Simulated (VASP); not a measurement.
A run of VASP 6.6.1 is set up as follows.

INCAR

```
SYSTEM = MgZrH4
  ALGO = Normal
  EDIFF = 1E-6
  ENCUT = 600
  GGA = PE
  GGA_COMPAT = .FALSE.
  ISIF = 2
  ISMEAR = 0
  LASPH = .TRUE.
  LCHARG = .FALSE.
  LREAL = .FALSE.
  LWAVE = .FALSE.
  NBANDS = 18
  NELM = 120
  PREC = Accurate
  SIGMA = 0.15
```

KPOINTS

```
k-points
0
G
  3 3 3
  0 0 0
```

Contents of POSCAR:

```
MgZrH4
1.0
    5.0622528704      0.0000000000      0.0000000000
    0.0000000000      5.0622528704      0.0000000000
    0.0000000000      0.0000000000      6.0190266244
Mg Zr H
1 1 4
Direct
    0.0000000000      0.0000000000      0.0000000000
    0.0000000000      0.0000000000      0.5000000000
    0.5785687095      0.0000000000      0.0000000000
    0.4214312905      0.0000000000      0.0000000000
    0.0000000000      0.5785687095      0.0000000000
    0.0000000000      0.4214312905      0.0000000000
```

Potentials or basis: VASP PAW PBE potentials, release 64 (Mg, Zr_sv, H).

The run is started by

```sh
$ cat potpaw_PBE.64/Mg/POTCAR potpaw_PBE.64/Zr_sv/POTCAR potpaw_PBE.64/H/POTCAR > POTCAR
$ mpirun -np 1 vasp_std > vasp.out
```

Question: What does it give for the band gap on the k mesh?

Answer: Zero (bands 9 and 10 overlap by 0.23 eV).

Question: Estimate the pressure.

Answer: 0.1 GPa.

Forces in eV/Å, atoms in the order of the input:
```
Mg   0.000  0.000  0.000
Zr   0.000  0.000  0.000
H    0.004  0.000  0.000
H   -0.004  0.000  0.000
H    0.000  0.004  0.000
H    0.000 -0.004  0.000
```

Caveat: the k points lie up to 0.41 Å⁻¹ apart.

Run time: the PBE single point behind this (6 atoms in its input) took 22 s of wall time on one MPI rank of Intel Xeon 8481C. The host was shared with other jobs, which can slow a run.
